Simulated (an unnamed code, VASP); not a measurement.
# Zr in VASP and in the unnamed code

```
Zr
1.0
     3.14397    0.00000    0.00000
    -1.57198    2.72275    0.00000
     0.00000    0.00000    5.08946
Zr
2
Direct
  0.33333 0.66667 0.25000
  0.66667 0.33333 0.75000
```

Alike in both runs: task single point; functional LDA; k mesh 12 × 12 × 6; occupations methfessel-paxton of order 1, width 0.3 eV; no spin polarisation.

|  | VASP | unnamed code |
| --- | --- | --- |
| version | VASP 6.6.1 | unnamed code |
| potentials or method | VASP PAW LDA potentials, release 64 (Zr_sv), cutoff 520 eV | plane waves (420 eV) with PAW, scalar-relativistic |
| valence electrons in the cell | 24 | 24 |

The unnamed code gave:

* pressure (GPa): 0.0
* traceless stress, the component that is largest in VASP (GPa): -0.26

Estimate VASP's values.

pressure (GPa): 0.1; traceless stress, the component that is largest in VASP (GPa): -0.21.

LDA's correlation is that of Perdew and Zunger in VASP and of Perdew and Wang (1992) in the unnamed code.

Time and hardware:

- unnamed code: 1.2 s of wall time on 2 threads of an Arm Neoverse V2, started by `dft run input.yaml --threads 2 --pin off --max-ram 5120MiB --backend cpu --events-out ev --progress --plain --runs-dir out`.

Each run was timed once on a host shared with other jobs, which can slow it. A time includes anything else that the run computed. The unnamed code was a development build.
